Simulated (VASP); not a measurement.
# Si16Ge (a cell with a defect) in VASP: further runs

The runs below take Si16Ge (a cell with a defect) through single point, with PBE.

All numbers are computed with VASP 6.6.1; they aren't measurements. Logs are shortened: lines on timing, memory, paths and dates and some standing lists are left out, and cuts for length are marked.

**1. The cell of the first run**

The cell holds a defect, 17 atoms: a = 7.679 Å, b = 7.679 Å, c = 7.679 Å, α = 60.00°, β = 60.00°, γ = 60.00°.

**2. Single point, PBE**

Input file INCAR:

```
SYSTEM = Si16Ge
  PREC = Accurate
  ENCUT = 410
  EDIFF = 1E-6
  ISMEAR = 0
  SIGMA = 0.02
  LREAL = .FALSE.
  LASPH = .TRUE.
  NELM = 120
  ALGO = Normal
  ISIF = 2
  LWAVE = .FALSE.
  LCHARG = .FALSE.
  GGA = PE
  NBANDS = 53
  GGA_COMPAT = .FALSE.
```

Input file KPOINTS:

```
Automatic mesh
0
G
  2 2 2
  0 0 0
```

Input file POSCAR:

```
Si16Ge
1.0
    0.0000000000      5.4300000000      5.4300000000
    5.4300000000      0.0000000000      5.4300000000
    5.4300000000      5.4300000000      0.0000000000
Si Ge
16 1
Direct
    0.0059849908     -0.0265295580      0.0063730203
    0.1253146409      0.1134822284      0.1256951197
    0.0123987109      0.0001184162      0.4965898711
    0.1490614180      0.1171619705      0.6139682320
   -0.0181736648      0.4866996317     -0.0177813996
    0.1047269797      0.6103100368      0.1051404236
    0.0081796501      0.5096345304      0.4680857274
    0.1267152855      0.6291664825      0.6091556169
    0.4962083794      0.0001199816      0.0127895948
    0.6135811234      0.1171520258      0.1494669429
    0.5138988029      0.0174776243      0.5143010129
    0.6391210866      0.1415017495      0.6395109576
    0.4676741252      0.5096393186      0.0085768877
    0.6087615101      0.6291694291      0.1270998158
    0.4973638122      0.5146279006      0.4977477901
    0.6136579190      0.6528442910      0.6140358195
    0.8461015654      0.3524291897      0.8465249540
```

Potentials or basis: VASP PAW PBE potentials, release 64 (Si, Ge_d).

Started as:

```console
> cat potpaw_PBE.64/Si/POTCAR potpaw_PBE.64/Ge_d/POTCAR > POTCAR
> mpirun -np 1 vasp_std > vasp.out
```

OUTCAR:

```text
SYSTEM = Si16Ge
   PREC = Accurate
   ENCUT = 410
   EDIFF = 1E-6
   ISMEAR = 0
   LREAL = .FALSE.
   LASPH = .TRUE.
   NELM = 120
   ISIF = 2
   GGA = PE

 ion  position               nearest neighbor table
   1  0.006  0.973  0.006-   6 2.30   2 2.38  17 2.42  10 2.47   4 2.47
   2  0.125  0.113  0.126-   9 2.33   3 2.33   5 2.35   1 2.38
   3  0.012  0.000  0.497-   4 2.33   2 2.33   8 2.33  12 2.35
   4  0.149  0.117  0.614-  11 2.31   3 2.33   1 2.47   7 2.47  17 2.60
   5  0.982  0.487  0.982-   6 2.32   8 2.35  14 2.35   2 2.35  17 2.54
   6  0.105  0.610  0.105-   7 2.30  13 2.30   1 2.30   5 2.32
   7  0.008  0.510  0.468-   6 2.30   8 2.38  17 2.41   4 2.47  16 2.48
   8  0.127  0.629  0.609-  15 2.33   3 2.33   5 2.35   7 2.38
   9  0.496  0.000  0.013-  10 2.33   2 2.33  14 2.33  12 2.35
  10  0.614  0.117  0.149-  11 2.31   9 2.33   1 2.47  13 2.47  17 2.59
  11  0.514  0.017  0.514-  16 2.30  10 2.31   4 2.31  12 2.35
  12  0.639  0.142  0.640-  11 2.35  15 2.35   9 2.35   3 2.35
  13  0.468  0.510  0.009-   6 2.30  14 2.38  17 2.41  10 2.47  16 2.48
  14  0.609  0.629  0.127-  15 2.33   9 2.33   5 2.35  13 2.38
  15  0.497  0.515  0.498-  16 2.33  14 2.33   8 2.33  12 2.35
  16  0.614  0.653  0.614-  11 2.30  15 2.33   7 2.48  13 2.48  17 2.58
  17  0.846  0.352  0.847-  13 2.41   7 2.41   1 2.42   5 2.54  16 2.58  10 2.59   4 2.60

  LATTYP: Found a face centered cubic cell.
 ALAT       =    10.8600000000

  Lattice vectors:

 A1 = (   0.0000000000,   5.4300000000,   5.4300000000)
 A2 = (   5.4300000000,   0.0000000000,   5.4300000000)
 A3 = (   5.4300000000,   5.4300000000,   0.0000000000)

Analysis of symmetry for initial positions (statically):
=====================================================================
 Subroutine PRICEL returns:
 Original cell was already a primitive cell.

 Routine SETGRP: Setting up the symmetry group for a
 face centered cubic supercell.

 Subroutine GETGRP returns: Found  1 space group operations
 (whereof  1 operations were pure point group operations)
 out of a pool of 48 trial point group operations.

The static configuration has the point symmetry C_1 .

Analysis of symmetry for dynamics (positions and initial velocities):
=====================================================================
 Subroutine PRICEL returns:
 Original cell was already a primitive cell.

 Routine SETGRP: Setting up the symmetry group for a
 face centered cubic supercell.

 Subroutine GETGRP returns: Found  1 space group operations
 (whereof  1 operations were pure point group operations)
 out of a pool of 48 trial point group operations.

The dynamic configuration has the point symmetry C_1 .

[... 121 lines left out ...]
   PSTRESS=    0.0 pullay stress
   NELECT =      78.0000    total number of electrons
   NUPDOWN=      -1.0000    fix difference up-down
   EMIN   =  10.00;   EMAX   =-10.00  energy-range for DOS
   EFERMI =   0.00;   METHOD = LEGACY
   ISMEAR =     0;   SIGMA  =   0.02  broadening in eV -4-tet -1-fermi 0-gaus
   EFERMI_NEDOS =   21; number of points for ismear=-14 and -15
   IALGO  =     38    algorithm
   IMIX   =      4    mixing-type and parameters
     AMIX     =   0.40;   BMIX     =  1.00
     AMIX_MAG =   1.60;   BMIX_MAG =  1.00
  volume/ion in A,a.u.               =      18.84       127.11
  Fermi-wavevector in a.u.,A,eV,Ry     =   1.022421  1.932096 14.222785  1.045345
  Thomas-Fermi vector in A             =   2.156100
   LORBIT       =      0    0 simple, 1 ext, 2 COOP (PROOUT), +10 PAW based schemes
   GGA     = PE    functional components
   LHFCALC =     F    Hartree Fock is set to
   AEXX    =    0.0000 exact exchange contribution
   IVDW    =     0    specifies the selected vdW correction
   LEPSILON=     F    determine dielectric tensor
   LRPA    =     F    only Hartree local field effects (RPA)
 non-spin polarized calculation
 Gauss-broadening in eV      SIGMA  =   0.02
  energy-cutoff  :      410.00
  volume of cell :      320.21
 maximum number of plane-waves:      6062
 NGX is ok and might be reduce to    54

 number of electron      78.0000003 magnetization

 Free energy of the ion-electron system (eV)
  ---------------------------------------------------
  ext. energy  EPLUGINS =         0.00000000
  ---------------------------------------------------
  free energy    TOTEN  =       -86.42348951 eV

  energy without entropy =      -86.41973262  energy(sigma->0) =      -86.42161107

 E-fermi :   6.9192     XC(G=0):  -9.7650

 val. band max:        6.7561234484   @ k =   0.0000   0.0000   0.0000
 cond. band min:       6.9231375906   @ k =   0.0000   0.5000   0.5000
 fundamental gap:      0.1670141422
 Fermi energy:         6.9192489004

 k-point     1 :       0.0000    0.0000    0.0000
  band No.  band energies     occupation
      1     -18.1859      2.00000
      2     -18.1846      2.00000
      3     -18.1827      2.00000
      4     -18.1652      2.00000
      5     -18.1626      2.00000
      6      -6.4447      2.00000
[... 421 lines left out ...]
     50      10.3374      0.00000
     51      10.4862      0.00000
 [bands above 51 left out]

------------------------ aborting loop because EDIFF is reached ----------------------------------------

  FORCE on cell =-STRESS in cart. coord.  units (eV):
  Direction    XX          YY          ZZ          XY          YZ          ZX
  --------------------------------------------------------------------------------------
  -------------------------------------------------------------------------------------
  Total       11.8577026     12.2355392     11.8603197     -1.4690247     -1.4686780     -1.4382252
  in kB       59.3309978     61.2215343     59.3440928     -7.3503867     -7.3486523     -7.1962789
  external PRESSURE =      59.9655416 kB  Pullay stress =       0.0000000 kB

 VOLUME and BASIS-vectors are now :
 -----------------------------------------------------------------------------
  energy-cutoff  :      410.00
  volume of cell :      320.21
      direct lattice vectors                 reciprocal lattice vectors
     0.000000000  5.430000000  5.430000000    -0.092081031  0.092081031  0.092081031
     5.430000000  0.000000000  5.430000000     0.092081031 -0.092081031  0.092081031
     5.430000000  5.430000000  0.000000000     0.092081031  0.092081031 -0.092081031

 POSITION                                       TOTAL-FORCE (eV/Angst)
 -----------------------------------------------------------------------------------
      5.32055      0.06710      5.31844        -0.029856     -0.029831     -0.029513
      1.29873      1.36298      1.29667         0.012585     -0.012533      0.012557
      2.69713      2.76381      0.06797        -0.006659     -0.029508     -0.034584
      3.97004      4.14325      1.44559         0.003685     -0.044496     -0.035188
      7.97623     10.66476      7.97410         0.060141      0.068790      0.060086
      3.88490      1.13958      3.88265         0.045590      0.025218      0.045689
[... 9 lines left out ...]
      6.87916      6.66638      6.87711        -0.049956      0.014959     -0.050525
      6.51032      9.19096      6.50802         0.286336      0.272215      0.286656
 -----------------------------------------------------------------------------------
    total drift:                                0.000220      0.000077      0.000230

  FREE ENERGIE OF THE ION-ELECTRON SYSTEM (eV)
  ---------------------------------------------------
  free  energy   TOTEN  =       -86.4234895090 eV

  energy  without entropy=      -86.4197326214  energy(sigma->0) =      -86.42161107
```

stdout:

```text
POSCAR found type information on POSCAR SiGe
 POSCAR found :  2 types and      17 ions
 scaLAPACK will be used
 -----------------------------------------------------------------------------
|                                                                             |
|                                                                             |
|     You have a (more or less) 'large supercell' and for larger cells it     |
|     might be more efficient to use real-space projection operators.         |
|     Therefore, try LREAL= Auto in the INCAR file.                           |
|     Mind: For very accurate calculation, you might also keep the            |
|     reciprocal projection scheme (i.e. LREAL=.FALSE.).                      |
|                                                                             |
 -----------------------------------------------------------------------------

 LDA part: xc-table for (Slater+PW92), standard interpolation
 POSCAR, INCAR and KPOINTS ok, starting setup
 FFT: planning ... GRIDC
 FFT: planning ... GRID_SOFT
 FFT: planning ... GRID
 WAVECAR not read
 entering main loop
```

It took 2.8 min on 1 thread of Intel Xeon 8481C, shared host; peak memory 0.4 GiB.

What came out:

| Property | Result |
| --- | --- |
| Free energy | -86.4235 eV |
| Pressure | 6.0 GPa |
| Largest force | 0.488 eV/Å |
| Band gap on the k mesh | zero (bands 39 and 40 overlap by 0.18 eV) |

Forces on the atoms (eV/Å):
```
Si  -0.030 -0.030 -0.030
Si   0.013 -0.013  0.013
Si  -0.007 -0.030 -0.035
Si   0.004 -0.044 -0.035
Si   0.060  0.069  0.060
Si   0.046  0.025  0.046
Si   0.011 -0.002 -0.055
Si   0.002  0.002 -0.019
Si  -0.035 -0.030 -0.007
Si  -0.035 -0.045  0.004
Si  -0.074 -0.083 -0.074
Si  -0.095 -0.093 -0.095
Si  -0.055 -0.002  0.012
Si  -0.019  0.002  0.001
Si  -0.022 -0.015 -0.022
Si  -0.050  0.015 -0.051
Ge   0.286  0.272  0.287
```

Stress tensor (GPa, compression positive):
```
 5.93 -0.74 -0.72
-0.74  6.12 -0.73
-0.72 -0.73  5.93
```

Caveat: the k points lie up to 0.50 Å⁻¹ apart.

**3. Single point, PBE**

Input file INCAR:

```
SYSTEM = Si16Ge
ALGO = Normal ; EDIFF = 1E-6
ENCUT = 410 ; GGA = PE
GGA_COMPAT = .False. ; ISIF = 2
ISMEAR = 0 ; LASPH = .True.
LCHARG = .False. ; LREAL = .False.
LWAVE = .False. ; NBANDS = 53
NELM = 120 ; PREC = Accurate
SIGMA = 0.02
```

Input file KPOINTS:

```
k-points
0
Gamma
  2 2 2
  0 0 0
```

Input file POSCAR:

```
Si16Ge
1.0
    0.0000000000      5.4300000000      5.4300000000
    5.4300000000      0.0000000000      5.4300000000
    5.4300000000      5.4300000000      0.0000000000
Si Ge
16 1
Direct
   -0.0247384899      0.0696243094     -0.0247767956
    0.1296559853      0.1299399632      0.1296215470
    0.0091732965     -0.0134550645      0.5004583794
    0.1306300184      0.1304727440      0.6059802947
    0.0169989871      0.5042553407      0.0169619705
    0.1008996317      0.6929642726      0.1008578269
    0.0183414365      0.5052305709      0.4569874770
    0.1444587477      0.6147561694      0.6190679558
    0.5004930018     -0.0134532228      0.0091364641
    0.6060193370      0.1304690608      0.1305944751
    0.5012543278     -0.0144627993      0.5012189687
    0.6382222836      0.0823790055      0.6381858195
    0.4570288214      0.5052266114      0.0183028545
    0.6191058011      0.6147575506      0.1444186924
    0.5136680479      0.4554032228      0.5136295580
    0.6187089319      0.6140398711      0.6186720994
    0.8335384899      0.4942732965      0.8334974217
```

Potentials or basis: VASP PAW PBE potentials, release 64 (Si, Ge_d).

Started as:

```console
> cat potpaw_PBE.64/Si/POTCAR potpaw_PBE.64/Ge_d/POTCAR > POTCAR
> mpirun -np 1 vasp_std > vasp.out
```

OUTCAR:

```text
SYSTEM = Si16Ge
   EDIFF = 1E-6
   ENCUT = 410
   GGA = PE
   ISIF = 2
   ISMEAR = 0
   LASPH = .True.
   LREAL = .False.
   NELM = 120
   PREC = Accurate

 ion  position               nearest neighbor table
   1  0.975  0.070  0.975-   2 2.35  10 2.35   4 2.35   6 2.36  17 2.66
   2  0.130  0.130  0.130-   3 2.33   9 2.33   1 2.35   5 2.35
   3  0.009  0.987  0.500-   2 2.33   4 2.33   8 2.33  12 2.33
   4  0.131  0.130  0.606-  11 2.33   3 2.33   1 2.35   7 2.36
   5  0.017  0.504  0.017-   6 2.28   2 2.35  17 2.49  14 2.50   8 2.50
   6  0.101  0.693  0.101-   7 2.28  13 2.28   5 2.28   1 2.36
   7  0.018  0.505  0.457-   6 2.28   4 2.36  17 2.48   8 2.50  16 2.51
   8  0.144  0.615  0.619-  15 2.33   3 2.33  17 2.45   5 2.50   7 2.50
   9  0.500  0.987  0.009-   2 2.33  10 2.33  14 2.33  12 2.33
  10  0.606  0.130  0.131-  11 2.33   9 2.33   1 2.35  13 2.36
  11  0.501  0.986  0.501-  10 2.33   4 2.33  16 2.33  12 2.33
  12  0.638  0.082  0.638-  11 2.33   9 2.33   3 2.33  15 2.34
  13  0.457  0.505  0.018-   6 2.28  10 2.36  17 2.48  14 2.50  16 2.51
  14  0.619  0.615  0.144-  15 2.33   9 2.33  17 2.45   5 2.50  13 2.50
  15  0.514  0.455  0.514-  16 2.32   8 2.33  14 2.33  12 2.34
  16  0.619  0.614  0.619-  15 2.32  11 2.33  17 2.44  13 2.51   7 2.51
[... 212 lines left out ...]
      5     -18.0620      2.00000
      6      -6.3911      2.00000
[... 313 lines left out ...]
     50      10.3797      0.00000
     51      10.4595      0.00000
 [bands above 51 left out]

------------------------ aborting loop because EDIFF is reached ----------------------------------------

  FORCE on cell =-STRESS in cart. coord.  units (eV):
  Direction    XX          YY          ZZ          XY          YZ          ZX
  --------------------------------------------------------------------------------------
  -------------------------------------------------------------------------------------
  Total       11.1412041     11.5164601     11.1412041      1.7207395      1.7207395     -1.6185696
  in kB       55.7459379     57.6235628     55.7459379      8.6098625      8.6098625     -8.0986474
  external PRESSURE =      56.3718128 kB  Pullay stress =       0.0000000 kB

 VOLUME and BASIS-vectors are now :
 -----------------------------------------------------------------------------
  energy-cutoff  :      410.00
  volume of cell :      320.21
      direct lattice vectors                 reciprocal lattice vectors
     0.000000000  5.430000000  5.430000000    -0.092081031  0.092081031  0.092081031
     5.430000000  0.000000000  5.430000000     0.092081031 -0.092081031  0.092081031
     5.430000000  5.430000000  0.000000000     0.092081031  0.092081031 -0.092081031

 POSITION                                       TOTAL-FORCE (eV/Angst)
 -----------------------------------------------------------------------------------
      5.67352     10.59113      5.67373        -0.001545      0.014226     -0.001545
      1.40942      1.40788      1.40961         0.000455      0.003317      0.000455
      8.07443      2.76730      5.40675         0.010274     -0.007887     -0.003943
      3.99894      3.99979      1.41779         0.005217     -0.008013      0.002906
      2.83021      0.18441      2.83041         0.035845      0.058139      0.035845
      4.31045      1.09554      4.31068        -0.003804     -0.031488     -0.003804
[... 9 lines left out ...]
      6.69363      6.71898      6.69383         0.032138      0.050456      0.032138
      7.20979      9.05200      7.21002        -0.022794      0.018365     -0.022794
 -----------------------------------------------------------------------------------
    total drift:                               -0.007619     -0.000298      0.006746

  FREE ENERGIE OF THE ION-ELECTRON SYSTEM (eV)
  ---------------------------------------------------
  free  energy   TOTEN  =       -86.3606287922 eV

  energy  without entropy=      -86.3568669450  energy(sigma->0) =      -86.35874787
```

OSZICAR:

```text
N       E                     dE             d eps       ncg     rms          rms(c)
DAV:   1     0.324444612659E+03    0.32444E+03   -0.26551E+04   801   0.138E+03
DAV:   2    -0.356967147883E+02   -0.36014E+03   -0.33621E+03   713   0.331E+02
DAV:   3    -0.851094068761E+02   -0.49413E+02   -0.47527E+02   762   0.893E+01
DAV:   4    -0.877493423914E+02   -0.26399E+01   -0.25967E+01   808   0.249E+01
DAV:   5    -0.878420834128E+02   -0.92741E-01   -0.92486E-01   792   0.431E+00    0.142E+01
DAV:   6    -0.868032891141E+02    0.10388E+01   -0.64627E-01   776   0.273E+00    0.857E+00
DAV:   7    -0.863550718695E+02    0.44822E+00   -0.11835E+00   712   0.332E+00    0.602E-01
DAV:   8    -0.863583874216E+02   -0.33156E-02   -0.91743E-02   776   0.140E+00    0.358E-01
DAV:   9    -0.863600673589E+02   -0.16799E-02   -0.58949E-03   800   0.321E-01    0.193E-01
DAV:  10    -0.863604532699E+02   -0.38591E-03   -0.64921E-04   760   0.967E-02    0.850E-02
DAV:  11    -0.863606219418E+02   -0.16867E-03   -0.21593E-04   704   0.558E-02    0.165E-02
DAV:  12    -0.863606274272E+02   -0.54854E-05   -0.10376E-05   832   0.138E-02    0.105E-02
DAV:  13    -0.863606287491E+02   -0.13219E-05   -0.44789E-06   704   0.763E-03    0.357E-03
DAV:  14    -0.863606287922E+02   -0.43126E-07   -0.19849E-07   408   0.200E-03
   1 F= -.86360629E+02 E0= -.86358748E+02  d E =-.376185E-02
```

Wall time 2.3 min (1 thread of Intel Xeon 8481C, shared host); peak memory 0.41 GiB.

What came out:

| Item | Value |
| --- | --- |
| Free energy | -86.3606 eV |
| Pressure | 5.6 GPa |
| Largest force | 0.077 eV/Å |
| Band gap on the k mesh | zero (bands 39 and 40 overlap by 0.11 eV) |

Forces on the atoms (eV/Å):
```
Si  -0.002  0.014 -0.002
Si   0.000  0.003  0.000
Si   0.010 -0.008 -0.004
Si   0.005 -0.008  0.003
Si   0.036  0.058  0.036
Si  -0.004 -0.031 -0.004
Si  -0.045 -0.013 -0.012
Si   0.023 -0.020 -0.031
Si  -0.004 -0.008  0.010
Si   0.003 -0.008  0.005
Si   0.006 -0.010  0.006
Si  -0.001  0.014 -0.001
Si  -0.012 -0.013 -0.045
Si  -0.031 -0.020  0.023
Si   0.005 -0.018  0.005
Si   0.032  0.050  0.032
Ge  -0.023  0.018 -0.023
```

Levels at points of the mesh, in eV from the Fermi level:
```tsv
k point	band 35	band 36	band 37	band 38	band 39	band 40	band 41	band 42	band 43	band 44
(0.00, 0.00, 0.00)	-1.44	-1.08	-0.61	-0.61	-0.59	-0.10	-0.09	0.21	0.21	0.73
(0.50, 0.00, 0.00)	-1.46	-1.43	-1.38	-0.96	-0.18	0.16	0.74	0.85	1.02	1.29
(0.00, 0.50, 0.00)	-1.35	-1.35	-1.26	-1.25	-0.26	0.38	0.41	1.14	1.19	1.19
(0.50, 0.50, 0.50)	-1.46	-1.44	-1.37	-0.95	-0.20	0.17	0.74	0.86	1.01	1.28
(0.50, 0.50, 0.00)	-2.02	-1.87	-1.75	-0.93	0.00	0.41	1.26	1.40	1.67	1.87
(0.50, 0.00, 0.50)	-2.03	-1.86	-1.75	-0.95	0.01	0.41	1.25	1.40	1.67	1.87
```

Caveat: the k points lie up to 0.50 Å⁻¹ apart.

The gap in the log of VASP goes by the Fermi energy; the results here count the filled bands.